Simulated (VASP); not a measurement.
Crystal: MnGa3.

```
CELL_PARAMETERS angstrom
0.00000 3.24670 3.24670
3.24670 0.00000 3.24670
3.24670 3.24670 0.00000
ATOMIC_POSITIONS crystal
Ga 0.25000 0.25000 0.25000
Ga 0.75000 0.75000 0.75000
Ga 0.50000 0.50000 0.50000
Mn 0.00000 0.00000 0.00000
```

```yaml
Program: VASP 6.6.1
Task: relaxation of cell and atoms
Functional: PBE
Potentials_or_basis: VASP PAW PBE potentials, release 64 (Ga_d, Mn_pv)
Cutoff: 600 eV
k_mesh: 12 × 12 × 12
Occupations: gaussian, width 0.1 eV
Spin: no spin polarisation
```

At the start: pressure -8.7 GPa; volume 17.11 Å³/atom.

Problem. Where does the relaxation end?

Solution. Over 3 steps the energy falls by 66.5 meV/atom and the volume is 14.98 Å³/atom (-12.5 %); space group Fm-3m (No. 225, to 0.1 Å) before and after.

The path:
```csv
step,energy change (eV),largest force (eV/Å),pressure (GPa),volume (Å³)
1,0.0000,0.0000,-8.71,68.45
2,-0.2656,0.0000,0.43,59.64
3,-0.2660,0.0000,0.01,59.91
```

Final structure:
```yaml
crystal:
  lattice:
    - [0.00000, 3.10572, 3.10572]
    - [3.10572, 0.00000, 3.10572]
    - [3.10572, 3.10572, 0.00000]
  atoms:
    - { symbol: Ga, position: [0.25000, 0.25000, 0.25000] }
    - { symbol: Ga, position: [0.75000, 0.75000, 0.75000] }
    - { symbol: Ga, position: [0.50000, 0.50000, 0.50000] }
    - { symbol: Mn, position: [0.00000, 0.00000, 0.00000] }
```

Caveat: the run has no spin polarisation.

Run time: the PBE cell relaxation behind this (4 atoms in its input) needed 5.8 min of wall time on one MPI rank of Intel Xeon 6975P-C (Granite Rapids). Launch command: `mpirun -np 1 vasp_std > vasp.out`. The host was shared, so the time is rough.
